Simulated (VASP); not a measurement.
A run of VASP 6.6.1 is set up as follows.

File POSCAR:

```
LuBiF6
1.0
   -3.1020702661      3.1020702661      4.3870170301
    3.1020702661     -3.1020702661      4.3870170301
    3.1020702661      3.1020702661     -4.3870170301
Lu Bi F
1 1 6
Direct
    0.5000000000      0.5000000000      0.0000000000
    0.0000000000      0.0000000000      0.0000000000
    0.2574916585      0.2574916585      0.5149833170
    0.2574916585      0.7425083415      0.0000000000
    0.7425083415      0.7425083415      0.4850166830
    0.2574935927      0.2574935927      0.0000000000
    0.7425064073      0.7425064073      0.0000000000
    0.7425083415      0.2574916585      0.0000000000
```

Contents of INCAR.step1:

```
SYSTEM = LuBiF6
ALGO     = Normal         ! electronic algorithm
EDIFF    = 1E-5           ! SCF threshold, eV
ENCUT    = 660            ! plane-wave cutoff, eV
GGA      = PE             ! functional
GGA_COMPAT= .FALSE.      
ISMEAR   = -1             ! smearing method
LASPH    = .TRUE.         ! aspherical terms in the spheres
LCHARG   = .FALSE.        ! write CHGCAR
LREAL    = .FALSE.        ! projectors in reciprocal space
LWAVE    = .TRUE.         ! write WAVECAR
NBANDS   = 51             ! bands
NELM     = 120            ! most SCF steps
PREC     = Accurate       ! precision mode
SIGMA    = 0.03           ! smearing width, eV
```

Contents of INCAR.step2:

```
SYSTEM = LuBiF6
ALGO     = Normal         ! electronic algorithm
BPARAM   = 11.95        
CPARAM   = 0.0093       
EDIFF    = 1E-6           ! SCF threshold, eV
ENCUT    = 660            ! plane-wave cutoff, eV
GGA_COMPAT= .FALSE.      
ISIF     = 2              ! what is computed and relaxed
ISMEAR   = -1             ! smearing method
ISTART   = 1            
IVDW_NL  = 2            
LASPH    = .TRUE.         ! aspherical terms in the spheres
LCHARG   = .FALSE.        ! write CHGCAR
LMIXTAU  = .TRUE.       
LREAL    = .FALSE.        ! projectors in reciprocal space
LUSE_VDW = .TRUE.       
LWAVE    = .FALSE.        ! write WAVECAR
METAGGA  = R2SCAN         ! meta-GGA
NBANDS   = 51             ! bands
NELM     = 120            ! most SCF steps
PREC     = Accurate       ! precision mode
SIGMA    = 0.03           ! smearing width, eV
```

KPOINTS

```
k-points
0
G
  6 6 6
  0 0 0
```

Potentials or basis: VASP PAW PBE potentials, release 64 (Lu, Bi_d, F).

Command:

```sh
$ cat potpaw_PBE.64/Lu/POTCAR potpaw_PBE.64/Bi_d/POTCAR potpaw_PBE.64/F/POTCAR > POTCAR
$ cp INCAR.step1 INCAR
$ mpirun -np 1 vasp_std > vasp.out
$ cp INCAR.step2 INCAR
$ mpirun -np 1 vasp_std > vasp.out
```

Task: Estimate the pressure.

Result: 0.4 GPa.

Task: Estimate the band gap on the k mesh.

Result: 5.65 eV.

Task: Estimate the largest force.

Result: 0.074 eV/Å.

Forces in eV/Å, atoms in the order of the input:
```
Lu   0.000  0.000  0.000
Bi   0.000  0.000  0.000
F   -0.052 -0.052  0.000
F    0.052 -0.052  0.000
F    0.052  0.052  0.000
F    0.000  0.000 -0.074
F    0.000  0.000  0.074
F   -0.052  0.052  0.000
```

Caveat: the PAW data sets were made with another functional, which shifts forces and pressure a little; spin-orbit coupling is left out, which moves the levels of the heavy elements. A k mesh can miss the band edges.

The VASP run behind this (8 atoms in its input) took 25 min on one MPI rank of Intel Xeon 8259CL. The host was shared, so the time is rough.
